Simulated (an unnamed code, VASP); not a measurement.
ZrSi2: VASP beside the unnamed code

The input INCAR:

```
  ALGO = Normal
  EDIFF = 1E-6
  EDIFFG = -0.01
  ENCUT = 600
  GGA = PE
  IBRION = 2
  ISIF = 3
  ISMEAR = -1
  LASPH = True
  LCHARG = False
  LREAL = False
  LWAVE = False
  NELM = 60
  NSW = 80
  PREC = Accurate
  SIGMA = 0.1
```

Contents of KPOINTS:

```
k-points
0
Gamma
  6 6 6
```

The input POSCAR:

```
ZrSi2
1.0
    1.8530000000     -7.3675000000      0.0000000000
    1.8530000000      7.3675000000      0.0000000000
    0.0000000000      0.0000000000      3.6720000000
Zr Si
2 4
Direct
    0.8946000000      0.1054000000      0.2500000000
    0.1054000000      0.8946000000      0.7500000000
    0.5522000000      0.4478000000      0.2500000000
    0.4478000000      0.5522000000      0.7500000000
    0.2496000000      0.7504000000      0.2500000000
    0.7504000000      0.2496000000      0.7500000000
```

Input for the unnamed code:

```yaml
crystal:
  lattice:
    - [1.853, -7.3675, 0.0]
    - [1.853, 7.3675, 0.0]
    - [0.0, 0.0, 3.672]
  atoms:
    - { symbol: Zr, position: [0.8946, 0.1054, 0.25] }
    - { symbol: Zr, position: [0.1054, 0.8946, 0.75] }
    - { symbol: Si, position: [0.5522, 0.4478, 0.25] }
    - { symbol: Si, position: [0.4478, 0.5522, 0.75] }
    - { symbol: Si, position: [0.2496, 0.7504, 0.25] }
    - { symbol: Si, position: [0.7504, 0.2496, 0.75] }
  symmetry: { tolerance: 0.0003 }
hamiltonian:
  xc: pbe
  pseudopotentials: { kind: paw, paw: { folder: soft_1 } }
basis:
  ecutwfc: 420
magnetization:
  spin_polarized: false
scf:
  occupations: { method: fermi_dirac, width: 0.1 }
kpoints:
  mp_grid: { grid: [6, 6, 6], shift: [0, 0, 0] }
output:
  forces: true
  stress: true
  eigenvalues: true
relax:
  max_steps: 60
  cell: {}
```

Alike in both runs: task relaxation of cell and atoms; functional PBE; k mesh 6 × 6 × 6; occupations fermi-dirac, width 0.1 eV; no spin polarisation.

|  | VASP | unnamed code |
| --- | --- | --- |
| version | VASP 6.6.1 | unnamed code |
| potentials or method | VASP PAW PBE potentials, release 64 (Zr_sv, Si) | PAW plane waves |
| plane-wave cutoff (eV) | 600 | 420 |
| valence electrons in the cell | 40 | 40 |

```csv
,VASP,unnamed code,unnamed code less VASP
"gap on the k mesh at the Fermi level, each at its own relaxed structure (eV)",none,none,-
relaxed volume (Å³/atom),16.81,16.82,+0.003
relaxed length of the cell vector where the two differ most in proportion (Å),3.674,3.675,+0.0007
```

A gap of «none» marks a metal or a gap that the smearing closes.

Time and hardware:

- unnamed code: 24 s of wall time on 2 threads of an Arm Neoverse V1, started by `dft run input.yaml --threads 2 --pin off --max-ram 5632MiB --backend cpu --events-out ev --progress --plain --runs-dir out`.

Each time is that of a single run on a shared host, so it is rough. The unnamed code's time covers its whole relaxation, of 6 steps. The unnamed code was a development build. These times show the scale of the cost.
